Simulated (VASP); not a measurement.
# Co (P6/mmm) in VASP: further runs

Runs on Co. Level: PBE. Tasks: single point.

All numbers are computed with VASP 6.6.1; they aren't measurements. Logs are shortened: lines on timing, memory, paths and dates and some standing lists are left out, and cuts for length are marked.

**1. The cell of the first run**

The structure is hexagonal, space group P6/mmm (No. 191). The conventional cell has a = 3.857 Å, b = 3.857 Å, c = 2.364 Å, α = 90.00°, β = 90.00°, γ = 120.00°. Within 3.1 Å of Co (site symmetry 6/mmm) lie 14 Co at 2.36 to 2.52 Å. Within 2.9 Å of Co (site symmetry -6m2) lie 11 Co at 2.23 to 2.52 Å.

This isn't the form of Co at room conditions, which is hcp.

**2. Single point, PBE (10.15 Å³/atom)**

Input file INCAR:

```
PREC = Accurate
ENCUT = 690
EDIFF = 1E-6
ISMEAR = -1
SIGMA = 0.1
LREAL = False
LASPH = True
NELM = 120
ALGO = Normal
ISIF = 2
LWAVE = False
LCHARG = False
GGA = PE
NBANDS = 32
GGA_COMPAT = False
```

Input file KPOINTS:

```
Automatic mesh
0
Gamma
  11 11 15
```

Input file POSCAR:

```
Co
1.0
    3.8567457553      0.0000000000      0.0000000000
   -1.9283728777      3.3400398000      0.0000000000
    0.0000000000      0.0000000000      2.3640229187
Co
3
Direct
    0.0000000000      0.0000000000      0.0000000000
    0.3333333333      0.6666666667      0.5000000000
    0.6666666667      0.3333333333      0.5000000000
```

Potentials or basis: VASP PAW PBE potentials, release 64 (Co_sv).

Launch:

```console
$ cat potpaw_PBE.64/Co_sv/POTCAR > POTCAR
$ mpirun -np 1 vasp_std > vasp.out
```

OUTCAR:

```text
PREC = Accurate
   ENCUT = 690
   EDIFF = 1E-6
   ISMEAR = -1
   LREAL = False
   LASPH = True
   NELM = 120
   ISIF = 2
   GGA = PE

 ion  position               nearest neighbor table
   1  0.000  0.000  0.000-   2 2.52   3 2.52   2 2.52   3 2.52   3 2.52   3 2.52   2 2.52   2 2.52
                             3 2.52   3 2.52   2 2.52   2 2.52
   2  0.333  0.667  0.500-   3 2.23   3 2.23   3 2.23   1 2.52   1 2.52   1 2.52   1 2.52   1 2.52
                             1 2.52
   3  0.667  0.333  0.500-   2 2.23   2 2.23   2 2.23   1 2.52   1 2.52   1 2.52   1 2.52   1 2.52
                             1 2.52

  LATTYP: Found a hexagonal cell.
 ALAT       =     3.8567457553
 C/A-ratio  =     0.6129579362

  Lattice vectors:

 A1 = (   3.8567457553,   0.0000000000,   0.0000000000)
 A2 = (  -1.9283728777,   3.3400398000,   0.0000000000)
 A3 = (   0.0000000000,   0.0000000000,   2.3640229187)

Analysis of symmetry for initial positions (statically):
=====================================================================
 Subroutine PRICEL returns:
 Original cell was already a primitive cell.

 Routine SETGRP: Setting up the symmetry group for a
 hexagonal supercell.

 Subroutine GETGRP returns: Found 24 space group operations
 (whereof 24 operations were pure point group operations)
 out of a pool of 24 trial point group operations.

The static configuration has the point symmetry D_6h.

Analysis of symmetry for dynamics (positions and initial velocities):
=====================================================================
 Subroutine PRICEL returns:
 Original cell was already a primitive cell.

 Routine SETGRP: Setting up the symmetry group for a
 hexagonal supercell.

 Subroutine GETGRP returns: Found 24 space group operations
 (whereof 24 operations were pure point group operations)
 out of a pool of 24 trial point group operations.

The dynamic configuration has the point symmetry D_6h.

 Subroutine INISYM returns: Found 24 space group operations
 (whereof 24 operations are pure point group operations),
 and found     1 'primitive' translations

----------------------------------------------------------------------------------------

                                     Primitive cell

  volume of cell :      30.4526

  direct lattice vectors                    reciprocal lattice vectors
     3.856745755  0.000000000  0.000000000     0.259285953  0.149698815  0.000000000
    -1.928372878  3.340039800  0.000000000     0.000000000  0.299397630  0.000000000
     0.000000000  0.000000000  2.364022919     0.000000000  0.000000000  0.423007743

  length of vectors
     3.856745755  3.856745755  2.364022919     0.299397630  0.299397630  0.423007743

  position of ions in fractional coordinates (direct lattice)
     0.000000000  0.000000000  0.000000000
     0.333333333  0.666666667  0.500000000
     0.666666667  0.333333333  0.500000000

  ion indices of the primitive-cell ions
   primitive index   ion index
                 1           1
                 2           2
                 3           3

----------------------------------------------------------------------------------------

 KPOINTS: Automatic mesh

Automatic generation of k-mesh.
 Grid dimensions read from file:
 generate k-points for:   11   11   15

 Generating k-lattice:

  Cartesian coordinates                     Fractional coordinates (reciprocal lattice)
     0.023571450  0.013608983  0.000000000     0.090909091  0.000000000  0.000000000
     0.000000000  0.027217966  0.000000000     0.000000000  0.090909091  0.000000000
     0.000000000  0.000000000  0.028200516     0.000000000  0.000000000  0.066666667

  Length of vectors
     0.027217966  0.027217966  0.028200516

  Shift w.r.t. Gamma in fractional coordinates (k-lattice)
     0.000000000  0.000000000  0.000000000

 Subroutine IBZKPT returns following result:
 ===========================================

 Found    128 irreducible k-points:

 Following reciprocal coordinates:
            Coordinates               Weight
  0.000000  0.000000  0.000000      1.000000
  0.090909 -0.000000  0.000000      6.000000
  0.181818  0.000000  0.000000      6.000000
  0.272727  0.000000  0.000000      6.000000
  0.363636  0.000000  0.000000      6.000000
  0.454545  0.000000  0.000000      6.000000
[... 16 lines left out ...]
  0.090909  0.090909  0.066667     12.000000
  0.181818  0.090909  0.066667     24.000000
 [... further k-points ...]
   k-points           NKPTS =    128   k-points in BZ     NKDIM =    128   number of bands    NBANDS=     32
   number of dos      NEDOS =    301   number of ions     NIONS =      3
   total plane-waves  NPLWV =  25920
   dimension x,y,z NGX =    36 NGY =   36 NGZ =   20
   dimension x,y,z NGXF=    72 NGYF=   72 NGZF=   40
   ions per type =               3
   NGX,Y,Z   is equivalent  to a cutoff of  15.52, 15.52, 14.06 a.u.
   NGXF,Y,Z  is equivalent  to a cutoff of  31.04, 31.04, 28.13 a.u.
 SYSTEM =  unknown system
   PREC   = accura    normal or accurate (medium, high low for compatibility)
   ISTART =      0    job   : 0-new  1-cont  2-samecut
   ICHARG =      2    charge: 1-file 2-atom 10-const
   ISPIN  =      1    spin polarized calculation?
   LNONCOLLINEAR =      F non collinear calculations
   LSORBIT =      F    spin-orbit coupling
   LASPH  =      T    aspherical Exc in radial PAW
   ENCUT  =  690.0 eV  50.71 Ry    7.12 a.u.   8.26  8.26  5.06*2*pi/ulx,y,z
   NELM   =    120;   NELMIN=  2; NELMDL= -5     # of ELM steps
   EDIFF  = 0.1E-05   stopping-criterion for ELM
   LREAL  =      F    real-space projection
   EDIFFG = 0.1E-04   stopping-criterion for IOM
   NSW    =      0    number of steps for IOM
   IBRION =     -1    ionic relax: 0-MD 1-quasi-New 2-CG
   NFREE  =      0    steps in history (QN), initial steepest desc. (CG)
   ISIF   =      2    stress and relaxation
   ISYM   =      2    0-nonsym 1-usesym 2-fastsym
   POTIM  = 0.5000    time-step for ionic-motion
   TEBEG  =    0.0;   TEEND  =   0.0 temperature during run
   PSTRESS=    0.0 pullay stress
   NELECT =      51.0000    total number of electrons
   NUPDOWN=      -1.0000    fix difference up-down
   EMIN   =  10.00;   EMAX   =-10.00  energy-range for DOS
   EFERMI =   0.00;   METHOD = LEGACY
   ISMEAR =    -1;   SIGMA  =   0.10  broadening in eV -4-tet -1-fermi 0-gaus
   EFERMI_NEDOS =   21; number of points for ismear=-14 and -15
   IALGO  =     38    algorithm
   IMIX   =      4    mixing-type and parameters
     AMIX     =   0.40;   BMIX     =  1.00
     AMIX_MAG =   1.60;   BMIX_MAG =  1.00
  volume/ion in A,a.u.               =      10.15        68.50
  Fermi-wavevector in a.u.,A,eV,Ry     =   1.944122  3.673857 51.424704  3.779609
  Thomas-Fermi vector in A             =   2.973142
   LORBIT       =      0    0 simple, 1 ext, 2 COOP (PROOUT), +10 PAW based schemes
   GGA     = PE    functional components
   LHFCALC =     F    Hartree Fock is set to
   AEXX    =    0.0000 exact exchange contribution
   IVDW    =     0    specifies the selected vdW correction
   LEPSILON=     F    determine dielectric tensor
   LRPA    =     F    only Hartree local field effects (RPA)
 non-spin polarized calculation
  energy-cutoff  :      690.00
  volume of cell :       30.45
 maximum number of plane-waves:      1289
 NGX is ok and might be reduce to    36

 number of electron      51.0000002 magnetization

 Free energy of the ion-electron system (eV)
  ---------------------------------------------------
  ext. energy  EPLUGINS =         0.00000000
  ---------------------------------------------------
  free energy    TOTEN  =       -20.37741871 eV

  energy without entropy =      -20.09286160  energy(sigma->0) =      -20.23514016

 E-fermi :  13.0732     XC(G=0): -14.3282

 val. band max:       13.0687172558   @ k =   0.0909  -0.0000   0.4667
 cond. band min:      13.0740128369   @ k =   0.3636   0.0909   0.0667
 fundamental gap:      0.0052955811
 Fermi energy:        13.0732036847

 k-point     1 :       0.0000    0.0000    0.0000
  band No.  band energies     occupation
      1     -82.1355      2.00000
      2     -82.0186      2.00000
      3     -81.9870      2.00000
      4     -45.6033      2.00000
      5     -45.6033      2.00000
      6     -45.3517      2.00000
[... 24 lines left out ...]
     31      20.2821      0.00000
     32      20.2821      0.00000

 k-point     2 :       0.0909   -0.0000    0.0000
  band No.  band energies     occupation
      1     -82.1331      2.00000
      2     -82.0205      2.00000
      3     -81.9874      2.00000
      4     -45.6093      2.00000
      5     -45.6017      2.00000
      6     -45.3428      2.00000
[... 24 lines left out ...]
     31      21.1592      0.00000
     32      21.8229      0.00000

 k-point     3 :       0.1818    0.0000    0.0000
  band No.  band energies     occupation
      1     -82.1263      2.00000
      2     -82.0262      2.00000
      3     -81.9885      2.00000
      4     -45.6251      2.00000
      5     -45.5949      2.00000
      6     -45.3208      2.00000
[... 24 lines left out ...]
     31      21.1861      0.00000
     32      23.4660      0.00000

 k-point     4 :       0.2727    0.0000    0.0000
  band No.  band energies     occupation
      1     -82.1159      2.00000
      2     -82.0351      2.00000
      3     -81.9902      2.00000
      4     -45.6433      2.00000
      5     -45.5780      2.00000
      6     -45.3063      2.00000
[... 24 lines left out ...]
     31      21.0992      0.00000
     32      25.1954      0.00000

 k-point     5 :       0.3636    0.0000    0.0000
  band No.  band energies     occupation
      1     -82.1037      2.00000
      2     -82.0459      2.00000
      3     -81.9917      2.00000
      4     -45.6582      2.00000
      5     -45.5500      2.00000
      6     -45.3265      2.00000
[... 584 lines left out ...]
     31      21.0571      0.00000
     32      27.1108      0.00000

 k-point    22 :       0.4545    0.0000    0.0667
  band No.  band energies     occupation
      1     -82.0918      2.00000
      2     -82.0538      2.00000
      3     -81.9912      2.00000
      4     -45.6635      2.00000
      5     -45.5216      2.00000
      6     -45.3600      2.00000
[... 24 lines left out ...]
     31      21.0285      0.00000
     32      28.9928      0.00000

 k-point    23 :       0.0909    0.0909    0.0667
  band No.  band energies     occupation
      1     -82.1267      2.00000
      2     -82.0229      2.00000
      3     -81.9869      2.00000
      4     -45.6175      2.00000
      5     -45.5966      2.00000
      6     -45.3256      2.00000
[... 24 lines left out ...]
     31      22.0531      0.00000
     32      22.1042      0.00000

 k-point    24 :       0.1818    0.0909    0.0667
  band No.  band energies     occupation
      1     -82.1182      2.00000
      2     -82.0301      2.00000
      3     -81.9883      2.00000
      4     -45.6322      2.00000
      5     -45.5859      2.00000
      6     -45.3101      2.00000
[... 24 lines left out ...]
     31      21.8325      0.00000
     32      23.5109      0.00000

 [... further k-points ...]
[... 5 lines left out ...]
  --------------------------------------------------------------------------------------
  -------------------------------------------------------------------------------------
  Total        1.7897230      1.7897230      1.7319524     -0.0000000      0.0000000     -0.0000000
  in kB       94.1612160     94.1612160     91.1217795     -0.0000000      0.0000000     -0.0000000
  external PRESSURE =      93.1480705 kB  Pullay stress =       0.0000000 kB

 VOLUME and BASIS-vectors are now :
 -----------------------------------------------------------------------------
  energy-cutoff  :      690.00
  volume of cell :       30.45
      direct lattice vectors                 reciprocal lattice vectors
     3.856745755  0.000000000  0.000000000     0.259285953  0.149698815  0.000000000
    -1.928372878  3.340039800  0.000000000     0.000000000  0.299397630  0.000000000
     0.000000000  0.000000000  2.364022919     0.000000000  0.000000000  0.423007743

 POSITION                                       TOTAL-FORCE (eV/Angst)
 -----------------------------------------------------------------------------------
      0.00000      0.00000      0.00000         0.000000      0.000000      0.000000
     -0.00000      2.22669      1.18201         0.000000     -0.000000     -0.000000
      1.92837      1.11335      1.18201        -0.000000      0.000000      0.000000
 -----------------------------------------------------------------------------------
    total drift:                                0.000000      0.000000     -0.000000

  FREE ENERGIE OF THE ION-ELECTRON SYSTEM (eV)
  ---------------------------------------------------
  free  energy   TOTEN  =       -20.3774187124 eV

  energy  without entropy=      -20.0928616035  energy(sigma->0) =      -20.23514016
```

Wall time 1.9 min (1 thread of Intel Xeon Platinum 8488C (Sapphire Rapids), shared host); peak memory 0.26 GiB.

What came out:

| Property | Result |
| --- | --- |
| Free energy | -20.3774 eV |
| Pressure | 9.3 GPa |
| Band gap on the k mesh | zero (an odd number of electrons rules out a gap without spin polarisation) |

Stress tensor (GPa, compression positive):
```
9.42 0.00 0.00
0.00 9.42 0.00
0.00 0.00 9.11
```

Caveat: the cell stands under pressure; the run has no spin polarisation.

**3. Single point, PBE, collinear spin, ferromagnetic start (11.06 Å³/atom)**

This run uses another cell than the first one, of 11.06 Å³/atom.

Input file INCAR:

```
PREC = Accurate
ENCUT = 520
EDIFF = 1E-6
ISMEAR = -1
SIGMA = 0.05
LREAL = False
LASPH = True
NELM = 150
ALGO = Normal
ISIF = 2
LWAVE = False
LCHARG = False
ISPIN = 2
MAGMOM = 1.697 1.744 1.744
LORBIT = 11
LMAXMIX = 4
GGA = PE
NBANDS = 24
```

Input file KPOINTS:

```
Automatic mesh
0
Gamma
  10 10 14
```

Input file POSCAR:

```
Co
1.0
    3.9630058424      0.0000000000      0.0000000000
   -1.9815029212      3.4320637348      0.0000000000
    0.0000000000      0.0000000000      2.4391648427
Co
3
Direct
    1.0000000000      1.0000000000      0.0000000000
    0.3333333333      0.6666666667      0.5000000000
    0.6666666667      0.3333333333      0.5000000000
```

Potentials or basis: VASP PAW PBE potentials, release 64 (Co).

Launch:

```console
$ cat potpaw_PBE.64/Co/POTCAR > POTCAR
$ mpirun -np 1 vasp_std > vasp.out
```

OUTCAR:

```text
PREC = Accurate
   ENCUT = 520
   EDIFF = 1E-6
   ISMEAR = -1
   LREAL = False
   LASPH = True
   NELM = 150
   ISIF = 2
   ISPIN = 2
   LORBIT = 11
   GGA = PE

 ion  position               nearest neighbor table
   1  0.000  0.000  0.000-   2 2.59   3 2.59   2 2.59   3 2.59   2 2.59   2 2.59   3 2.59   3 2.59
                             3 2.59   3 2.59   2 2.59   2 2.59
   2  0.333  0.667  0.500-   3 2.29   3 2.29   3 2.29   1 2.59   1 2.59   1 2.59   1 2.59   1 2.59
                             1 2.59
   3  0.667  0.333  0.500-   2 2.29   2 2.29   2 2.29   1 2.59   1 2.59   1 2.59   1 2.59   1 2.59
                             1 2.59

  LATTYP: Found a hexagonal cell.
 ALAT       =     3.9630058424
[... 1523 lines left out ...]
      direct lattice vectors                 reciprocal lattice vectors
     3.963005842  0.000000000  0.000000000     0.252333718  0.145684940  0.000000000
    -1.981502921  3.432063735  0.000000000     0.000000000  0.291369880  0.000000000
     0.000000000  0.000000000  2.439164843     0.000000000  0.000000000  0.409976391

 POSITION                                       TOTAL-FORCE (eV/Angst)
 -----------------------------------------------------------------------------------
      0.00000      0.00000      0.00000        -0.000000      0.000000      0.000000
     -0.00000      2.28804      1.21958         0.000000      0.000000      0.000000
      1.98150      1.14402      1.21958        -0.000000      0.000000      0.000000
 -----------------------------------------------------------------------------------
    total drift:                               -0.000000      0.000000      0.000000

  FREE ENERGIE OF THE ION-ELECTRON SYSTEM (eV)
  ---------------------------------------------------
  free  energy   TOTEN  =       -20.8725644911 eV

  energy  without entropy=      -20.8536530480  energy(sigma->0) =      -20.86310877

 total charge

# of ion       s       p       d       tot
------------------------------------------
    1        0.462   0.488   7.244   8.194
    2        0.497   0.518   7.272   8.286
    3        0.497   0.518   7.272   8.286
--------------------------------------------------
tot          1.455   1.523  21.788  24.767

 magnetization (x)

# of ion       s       p       d       tot
------------------------------------------
    1       -0.008  -0.053   1.684   1.623
    2       -0.011  -0.048   1.739   1.681
    3       -0.011  -0.048   1.739   1.681
--------------------------------------------------
tot         -0.030  -0.148   5.163   4.985
```

OSZICAR:

```text
N       E                     dE             d eps       ncg     rms          rms(c)
DAV:   1     0.154076404090E+03    0.15408E+03   -0.11385E+04 11136   0.146E+03
DAV:   2    -0.162187195447E+02   -0.17030E+03   -0.15838E+03 10792   0.274E+02
DAV:   3    -0.237501122627E+02   -0.75314E+01   -0.72738E+01 12440   0.793E+01
DAV:   4    -0.238787621287E+02   -0.12865E+00   -0.12858E+00 15272   0.864E+00
DAV:   5    -0.238810252948E+02   -0.22632E-02   -0.22631E-02 13944   0.104E+00    0.178E+01
DAV:   6    -0.217197236844E+02    0.21613E+01   -0.18816E+01 12248   0.711E+01    0.124E+01
DAV:   7    -0.259557011113E+02   -0.42360E+01   -0.27768E+01 12864   0.950E+01    0.360E+01
DAV:   8    -0.208505818067E+02    0.51051E+01   -0.24780E+01 12960   0.466E+01    0.485E+00
DAV:   9    -0.208715675079E+02   -0.20986E-01   -0.42366E-01 12112   0.731E+00    0.265E+00
DAV:  10    -0.208712840722E+02    0.28344E-03   -0.62670E-02 15920   0.253E+00    0.110E+00
DAV:  11    -0.208754077066E+02   -0.41236E-02   -0.30733E-02 17848   0.186E+00    0.874E-01
DAV:  12    -0.208730374088E+02    0.23703E-02   -0.27988E-03 15960   0.146E+00    0.534E-01
DAV:  13    -0.208721480427E+02    0.88937E-03   -0.41117E-03 16184   0.703E-01    0.246E-01
DAV:  14    -0.208724704881E+02   -0.32245E-03   -0.51079E-04 15888   0.386E-01    0.128E-01
DAV:  15    -0.208725607980E+02   -0.90310E-04   -0.14258E-04 16200   0.205E-01    0.223E-02
DAV:  16    -0.208725646667E+02   -0.38687E-05   -0.29854E-05 14248   0.452E-02    0.680E-03
DAV:  17    -0.208725644911E+02    0.17553E-06   -0.15299E-06  7992   0.155E-02
   1 F= -.20872564E+02 E0= -.20863109E+02  d E =-.189114E-01  mag=     4.9235
```

stdout:

```text
POSCAR found type information on POSCAR Co
 POSCAR found :  1 types and       3 ions
 scaLAPACK will be used
 LDA part: xc-table for (Slater+PW92), standard interpolation
 POSCAR, INCAR and KPOINTS ok, starting setup
 FFT: planning ... GRIDC
 FFT: planning ... GRID_SOFT
 FFT: planning ... GRID
 WAVECAR not read
 entering main loop
```

It took 2.4 min on 1 thread of Intel Xeon 8481C, shared host; peak memory 0.24 GiB.

Results:

| Item | Value |
| --- | --- |
| Free energy | -20.8726 eV |
| Pressure | -0.8 GPa |
| Net moment | 4.92 μB per cell |
| Site moments | Co +1.62, +1.68 (each value once) μB |
| Valence electrons inside the program's atomic spheres | Co 8.19, 8.29 (each value once) |

(Continued in part 2 of 2.)
